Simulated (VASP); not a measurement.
## Ge: single point with PBEsol

Ge:

```xyz
2
Lattice="0.0000 2.8209 2.8209 2.8209 0.0000 2.8209 2.8209 2.8209 0.0000" Properties=species:S:1:pos:R:3 pbc="T T T"
Ge    0.0000    0.0000    0.0000
Ge    1.4105    1.4105    1.4105
```

```
Program             : VASP 6.6.1
Task                : single point
Functional          : PBEsol
Potentials or basis : VASP PAW PBE potentials, release 64 (Ge_d)
Cutoff              : 500 eV
k mesh              : 12 × 12 × 12
Occupations         : gaussian, width 0.01 eV
Spin                : no spin polarisation
```

| Item | Value |
| --- | --- |
| Pressure | 0.7 GPa |
| Band gap on the k mesh | 0.07 eV |

Levels at points of the mesh, in eV from the valence-band top:
```tsv
k point	band 10	band 11	band 12	band 13	band 14	band 15	band 16	band 17	band 18	band 19
(0.00, 0.00, 0.00)	-24.51	-12.86	0.00	0.00	0.00	0.07	2.54	2.54	2.54	6.24
(0.50, 0.00, 0.00)	-24.48	-10.74	-7.67	-1.42	-1.42	0.15	3.72	3.72	6.97	10.49
(0.50, 0.50, 0.00)	-24.46	-8.93	-8.93	-3.12	-3.12	0.65	0.65	9.56	9.56	11.60
```

It took 52 s on 1 thread of Intel Xeon 8259CL (shared host), peak memory 0.19 GiB.

Caveat: the PAW data sets were made with another functional, which shifts forces and pressure a little. A k mesh can miss the band edges.
